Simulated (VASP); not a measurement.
# LiGa3 (Pm-3m) in VASP: notebook

Runs on LiGa3. Level: LDA. Tasks: relaxation of cell and atoms, single point.

Everything below comes from runs of VASP 6.6.1. Logs are shortened: lines on timing, memory, paths and dates and some standing lists are left out, and cuts for length are marked.

**1. The cell of the first run**

The structure is cubic, space group Pm-3m (No. 221). The conventional cell has a = 4.440 Å, b = 4.440 Å, c = 4.440 Å, α = 90.00°, β = 90.00°, γ = 90.00°. Li (site symmetry m-3m) has 6 Ga at 2.22 Å within 2.9 Å. Ga (site symmetry 4/mmm) has 2 Li at 2.22 Å within 2.9 Å.

**2. Relaxation of cell and atoms, LDA, target pressure 5 GPa, at which the enthalpy is minimised**

The input, INCAR:

```
SYSTEM = LiGa3
ALGO = Normal ; EDIFF = 1E-7
EDIFFG = -0.02 ; ENCUT = 750
GGA_COMPAT = .FALSE. ; IBRION = 2
ISIF = 3 ; ISMEAR = 0
LASPH = .TRUE. ; LCHARG = .FALSE.
LREAL = .FALSE. ; LWAVE = .FALSE.
NELM = 120 ; NELMIN = 4
NSW = 80 ; PREC = Accurate
PSTRESS = 50.0 ; SIGMA = 0.1
```

The input, KPOINTS:

```
k-points
0
G
  5 5 5
  0 0 0
```

The input, POSCAR:

```
LiGa3
1.0
    4.4400000000      0.0000000000      0.0000000000
    0.0000000000      4.4400000000      0.0000000000
    0.0000000000      0.0000000000      4.4400000000
Li Ga
1 3
Direct
    0.0000000000      0.0000000000      0.0000000000
    0.5000000000      0.0000000000      0.0000000000
    0.0000000000      0.0000000000      0.5000000000
    0.0000000000      0.5000000000      0.0000000000
```

Potentials or basis: VASP PAW LDA potentials, release 64 (Li_sv, Ga_d).

Command:

```bash
$ cat potpaw_LDA.64/Li_sv/POTCAR potpaw_LDA.64/Ga_d/POTCAR > POTCAR
$ mpirun -np 1 vasp_std > vasp.out
```

OUTCAR:

```text
SYSTEM = LiGa3
   EDIFF = 1E-7
   EDIFFG = -0.02
   ENCUT = 750
   IBRION = 2
   ISIF = 3
   ISMEAR = 0
   LASPH = .TRUE.
   LREAL = .FALSE.
   NELM = 120
   NELMIN = 4
   NSW = 80
   PREC = Accurate
   PSTRESS = 50.0

 ion  position               nearest neighbor table
   1  0.000  0.000  0.000-   2 2.22   3 2.22   4 2.22   3 2.22   4 2.22   2 2.22
   2  0.500  0.000  0.000-   1 2.22   1 2.22
   3  0.000  0.000  0.500-   1 2.22   1 2.22
   4  0.000  0.500  0.000-   1 2.22   1 2.22

  LATTYP: Found a simple cubic cell.
 ALAT       =     4.4400000000

  Lattice vectors:

 A1 = (   4.4400000000,   0.0000000000,   0.0000000000)
 A2 = (   0.0000000000,   4.4400000000,   0.0000000000)
 A3 = (   0.0000000000,   0.0000000000,   4.4400000000)

Analysis of symmetry for initial positions (statically):
=====================================================================
 Subroutine PRICEL returns:
 Original cell was already a primitive cell.

 Routine SETGRP: Setting up the symmetry group for a
 simple cubic supercell.

 Subroutine GETGRP returns: Found 48 space group operations
 (whereof 48 operations were pure point group operations)
 out of a pool of 48 trial point group operations.

The static configuration has the point symmetry O_h .

Analysis of symmetry for dynamics (positions and initial velocities):
=====================================================================
 Subroutine PRICEL returns:
 Original cell was already a primitive cell.

 Routine SETGRP: Setting up the symmetry group for a
 simple cubic supercell.

 Subroutine GETGRP returns: Found 48 space group operations
 (whereof 48 operations were pure point group operations)
 out of a pool of 48 trial point group operations.

The dynamic configuration has the point symmetry O_h .

 Subroutine INISYM returns: Found 48 space group operations
 (whereof 48 operations are pure point group operations),
 and found     1 'primitive' translations

----------------------------------------------------------------------------------------

                                     Primitive cell

  volume of cell :      87.5284

  direct lattice vectors                    reciprocal lattice vectors
     4.440000000  0.000000000  0.000000000     0.225225225  0.000000000  0.000000000
     0.000000000  4.440000000  0.000000000     0.000000000  0.225225225  0.000000000
     0.000000000  0.000000000  4.440000000     0.000000000  0.000000000  0.225225225

  length of vectors
     4.440000000  4.440000000  4.440000000     0.225225225  0.225225225  0.225225225

  position of ions in fractional coordinates (direct lattice)
     0.000000000  0.000000000  0.000000000
     0.500000000  0.000000000  0.000000000
     0.000000000  0.000000000  0.500000000
     0.000000000  0.500000000  0.000000000

  ion indices of the primitive-cell ions
   primitive index   ion index
                 1           1
                 2           2
                 3           3
                 4           4

----------------------------------------------------------------------------------------

 KPOINTS: k-points

Automatic generation of k-mesh.
 Grid dimensions read from file:
 generate k-points for:    5    5    5

 Generating k-lattice:

  Cartesian coordinates                     Fractional coordinates (reciprocal lattice)
     0.045045045  0.000000000  0.000000000     0.200000000  0.000000000  0.000000000
     0.000000000  0.045045045  0.000000000     0.000000000  0.200000000  0.000000000
     0.000000000  0.000000000  0.045045045     0.000000000  0.000000000  0.200000000

  Length of vectors
     0.045045045  0.045045045  0.045045045

  Shift w.r.t. Gamma in fractional coordinates (k-lattice)
     0.000000000  0.000000000  0.000000000

 Subroutine IBZKPT returns following result:
 ===========================================

 Found     10 irreducible k-points:

 Following reciprocal coordinates:
            Coordinates               Weight
  0.000000  0.000000  0.000000      1.000000
  0.200000  0.000000  0.000000      6.000000
  0.400000  0.000000  0.000000      6.000000
  0.200000  0.200000  0.000000     12.000000
  0.400000  0.200000  0.000000     24.000000
  0.400000  0.400000  0.000000     12.000000
  0.200000  0.200000  0.200000      8.000000
  0.400000  0.200000  0.200000     24.000000
  0.400000  0.400000  0.200000     24.000000
  0.400000  0.400000  0.400000      8.000000
   k-points           NKPTS =     10   k-points in BZ     NKDIM =     10   number of bands    NBANDS=     25
   number of dos      NEDOS =    301   number of ions     NIONS =      4
   total plane-waves  NPLWV =  64000
   dimension x,y,z NGX =    40 NGY =   40 NGZ =   40
   dimension x,y,z NGXF=    80 NGYF=   80 NGZF=   80
   ions per type =               1   3
   NGX,Y,Z   is equivalent  to a cutoff of  14.98, 14.98, 14.98 a.u.
   NGXF,Y,Z  is equivalent  to a cutoff of  29.95, 29.95, 29.95 a.u.
 SYSTEM =  LiGa3
   PREC   = accura    normal or accurate (medium, high low for compatibility)
   ISTART =      0    job   : 0-new  1-cont  2-samecut
   ICHARG =      2    charge: 1-file 2-atom 10-const
   ISPIN  =      1    spin polarized calculation?
   LNONCOLLINEAR =      F non collinear calculations
   LSORBIT =      F    spin-orbit coupling
   LASPH  =      T    aspherical Exc in radial PAW
   ENCUT  =  750.0 eV  55.12 Ry    7.42 a.u.   9.91  9.91  9.91*2*pi/ulx,y,z
   NELM   =    120;   NELMIN=  4; NELMDL= -5     # of ELM steps
   EDIFF  = 0.1E-06   stopping-criterion for ELM
   LREAL  =      F    real-space projection
   EDIFFG = -.2E-01   stopping-criterion for IOM
   NSW    =     80    number of steps for IOM
   IBRION =      2    ionic relax: 0-MD 1-quasi-New 2-CG
   NFREE  =      1    steps in history (QN), initial steepest desc. (CG)
   ISIF   =      3    stress and relaxation
   ISYM   =      2    0-nonsym 1-usesym 2-fastsym
   POTIM  = 0.5000    time-step for ionic-motion
   TEBEG  =    0.0;   TEEND  =   0.0 temperature during run
   PSTRESS=   50.0 pullay stress
   NELECT =      42.0000    total number of electrons
   NUPDOWN=      -1.0000    fix difference up-down
   EMIN   =  10.00;   EMAX   =-10.00  energy-range for DOS
   EFERMI =   0.00;   METHOD = LEGACY
   ISMEAR =     0;   SIGMA  =   0.10  broadening in eV -4-tet -1-fermi 0-gaus
   EFERMI_NEDOS =   21; number of points for ismear=-14 and -15
   IALGO  =     38    algorithm
   IMIX   =      4    mixing-type and parameters
     AMIX     =   0.40;   BMIX     =  1.00
     AMIX_MAG =   1.60;   BMIX_MAG =  1.00
  volume/ion in A,a.u.               =      21.88       147.67
  Fermi-wavevector in a.u.,A,eV,Ry     =   1.281666  2.421998 22.349861  1.642668
  Thomas-Fermi vector in A             =   2.414023
   LORBIT       =      0    0 simple, 1 ext, 2 COOP (PROOUT), +10 PAW based schemes
   GGA     = CA    functional components
   LHFCALC =     F    Hartree Fock is set to
   AEXX    =    0.0000 exact exchange contribution
   IVDW    =     0    specifies the selected vdW correction
   LEPSILON=     F    determine dielectric tensor
   LRPA    =     F    only Hartree local field effects (RPA)
 conjugate gradient relaxation of ions
 non-spin polarized calculation
 Gauss-broadening in eV      SIGMA  =   0.10
  energy-cutoff  :      750.00
  volume of cell :       87.53
 maximum number of plane-waves:      4095
 NGX is ok and might be reduce to    40

--------------------------------------- Ionic step        1  -------------------------------------------

 number of electron      41.9999993 magnetization

 Free energy of the ion-electron system (eV)
  ---------------------------------------------------
  ext. energy  EPLUGINS =         0.00000000
  ---------------------------------------------------
  free energy    TOTEN  =       -10.72684846 eV

  energy without entropy =      -10.71489698  energy(sigma->0) =      -10.72087272

 E-fermi :   2.7129     XC(G=0):  -9.4562

 val. band max:        2.6957374131   @ k =   0.4000   0.2000   0.2000
 cond. band min:       2.7992748356   @ k =   0.2000   0.0000   0.0000
 fundamental gap:      0.1035374226
 Fermi energy:         2.7128768699

 k-point     1 :       0.0000    0.0000    0.0000
  band No.  band energies     occupation
      1     -42.0110      2.00000
      2     -12.4408      2.00000
      3     -12.4395      2.00000
      4     -12.4395      2.00000
      5     -12.4395      2.00000
      6     -12.3583      2.00000
[... 17 lines left out ...]
     24       7.4725      0.00000
     25       7.4725      0.00000
[... 599 lines left out ...]
 POSITION                                       TOTAL-FORCE (eV/Angst)
 -----------------------------------------------------------------------------------
      0.00000      0.00000      0.00000        -0.000000     -0.000000     -0.000000
      2.15379      0.00000      0.00000         0.000000     -0.000000      0.000000
      0.00000     -0.00000      2.15379         0.000000      0.000000     -0.000000
     -0.00000      2.15379      0.00000         0.000000     -0.000000     -0.000000
 -----------------------------------------------------------------------------------
    total drift:                               -0.000000     -0.000000     -0.000000

  FREE ENERGIE OF THE ION-ELECTRON SYSTEM (eV)
  ---------------------------------------------------
  free  energy   TOTEN  =       -10.6393289957 eV

  energy  without entropy=      -10.6286282233  energy(sigma->0) =      -10.63397861

  enthalpy is  TOTEN    =        -8.1449837897 eV   P V=        2.4943452060

--------------------------------------- Ionic step        3  -------------------------------------------

 number of electron      42.0000027 magnetization

 Free energy of the ion-electron system (eV)
  ---------------------------------------------------
  ext. energy  EPLUGINS =         0.00000000
  ---------------------------------------------------
  free energy    TOTEN  =       -10.57284701 eV

  energy without entropy =      -10.56163886  energy(sigma->0) =      -10.56724294

 E-fermi :   3.4382     XC(G=0): -10.0051

 val. band max:        3.4127873682   @ k =   0.4000   0.2000   0.2000
 cond. band min:       3.7404484229   @ k =   0.4000   0.2000   0.2000
 fundamental gap:      0.3276610546
 Fermi energy:         3.4382082960

 k-point     1 :       0.0000    0.0000    0.0000
  band No.  band energies     occupation
      1     -41.3784      2.00000
      2     -11.7121      2.00000
      3     -11.7121      2.00000
      4     -11.7121      2.00000
      5     -11.7064      2.00000
      6     -11.5840      2.00000
[... 17 lines left out ...]
     24       8.8102      0.00000
     25       8.8102      0.00000
[... 263 lines left out ...]
 VOLUME and BASIS-vectors are now :
 -----------------------------------------------------------------------------
  energy-cutoff  :      750.00
  volume of cell :       77.39
      direct lattice vectors                 reciprocal lattice vectors
     4.261539430  0.000000000  0.000000000     0.234656986  0.000000000  0.000000000
    -0.000000000  4.261539430  0.000000000    -0.000000000  0.234656986  0.000000000
     0.000000000 -0.000000000  4.261539430    -0.000000000 -0.000000000  0.234656986

 POSITION                                       TOTAL-FORCE (eV/Angst)
 -----------------------------------------------------------------------------------
      0.00000      0.00000      0.00000        -0.000000     -0.000000      0.000000
      2.13077      0.00000      0.00000        -0.000000     -0.000000      0.000000
      0.00000     -0.00000      2.13077         0.000000      0.000000      0.000000
     -0.00000      2.13077      0.00000         0.000000     -0.000000      0.000000
 -----------------------------------------------------------------------------------
    total drift:                               -0.000000     -0.000000     -0.000000

  FREE ENERGIE OF THE ION-ELECTRON SYSTEM (eV)
  ---------------------------------------------------
  free  energy   TOTEN  =       -10.5728470136 eV

  energy  without entropy=      -10.5616388593  energy(sigma->0) =      -10.56724294

  enthalpy is  TOTEN    =        -8.1576144513 eV   P V=        2.4152325624

 reached required accuracy - stopping structural energy minimisation
```

It took 81 s on 1 thread of Intel Xeon (Emerald Rapids), shared host; peak memory 0.22 GiB.

What came out:

* Free energy: -10.5728 eV
* Relaxed volume: 19.35 Å³/atom
* Relaxed cell: a = 4.262 Å, b = 4.262 Å, c = 4.262 Å, α = 90.00°, β = 90.00°, γ = 90.00°
* Space group after relaxing (to 0.1 Å): Pm-3m (No. 221)
* Energy change on relaxing (the run minimises the enthalpy): +38.5 meV/atom
* Ionic steps: 3
* Pressure after relaxing: 4.9 GPa
* Band gap on the k mesh: zero (bands 21 and 22 overlap by 3.71 eV)

The path:
```
step  energy change (eV)  largest force (eV/Å)  pressure (GPa)  volume (Å³)
   1              0.0000                0.0000            0.47        87.53
   2              0.0875                0.0000            3.48        79.93
   3              0.1540                0.0000            4.92        77.39
```

Final structure:
```
Li Ga
1.0
     4.26154    0.00000    0.00000
     0.00000    4.26154    0.00000
     0.00000    0.00000    4.26154
Li Ga
1 3
Cartesian
  0.0000 0.0000 0.0000
  2.1308 0.0000 0.0000
  0.0000 0.0000 2.1308
  0.0000 2.1308 0.0000
```

Caveat: the cell is relaxed towards a set pressure, so the run minimises the enthalpy, not the energy.

**3. Single point, LDA**

This run uses another cell than the first one, of 14.36 Å³/atom.

The input, INCAR:

```
ALGO = Normal
EDIFF = 1E-6
ENCUT = 750
GGA_COMPAT = F
ISIF = 2
ISMEAR = 0
LASPH = T
LCHARG = T
LELF = T
LREAL = F
LVHAR = T
LWAVE = F
NBANDS = 29
NELM = 120
PREC = Accurate
SIGMA = 0.1
```

The input, KPOINTS:

```
k-points
0
Gamma
  6 6 6
```

The input, POSCAR:

```
LiGa3
1.0
    3.8580698779      0.0000000000      0.0000000000
    0.0000000000      3.8580698779      0.0000000000
    0.0000000000      0.0000000000      3.8580698779
Li Ga
1 3
Direct
    0.0000000000      0.0000000000      0.0000000000
    0.0000000000      0.5000000000      0.5000000000
    0.5000000000      0.0000000000      0.5000000000
    0.5000000000      0.5000000000      0.0000000000
```

Potentials or basis: VASP PAW LDA potentials, release 64 (Li_sv, Ga_d).

Command:

```bash
$ cat potpaw_LDA.64/Li_sv/POTCAR potpaw_LDA.64/Ga_d/POTCAR > POTCAR
$ mpirun -np 1 vasp_std > vasp.out
```

Run time: 58 s. Hardware: 1 thread of Intel Xeon 8481C, shared host; peak memory 0.19 GiB.

Results (log left out):

| Quantity | Value |
| --- | --- |
| Free energy | -13.5136 eV |
| Pressure | 5.1 GPa |
| Band gap on the k mesh | zero (bands 21 and 22 overlap by 6.43 eV) |

Levels at points of the mesh, in eV from the Fermi level:
| k point | band 17 | band 18 | band 19 | band 20 | band 21 | band 22 | band 23 | band 24 | band 25 | band 26 |
| --- | --- | --- | --- | --- | --- | --- | --- | --- | --- | --- |
| (0.00, 0.00, 0.00) | -11.85 | -2.50 | -2.50 | -2.50 | -1.51 | -1.51 | 3.33 | 6.43 | 6.43 | 6.43 |
| (0.50, 0.00, 0.00) | -10.10 | -8.46 | -0.26 | -0.26 | -0.10 | 1.11 | 1.11 | 1.93 | 2.42 | 4.58 |
| (0.50, 0.50, 0.00) | -7.85 | -7.11 | -7.11 | -4.15 | 2.48 | 2.73 | 2.73 | 2.99 | 3.88 | 3.88 |
| (0.50, 0.50, 0.50) | -5.23 | -4.99 | -4.99 | -4.99 | -3.95 | -3.95 | -3.95 | 2.62 | 12.46 | 12.46 |

Caveat: the cell stands under pressure.

The gap in the log of VASP goes by the Fermi energy; the results here count the filled bands.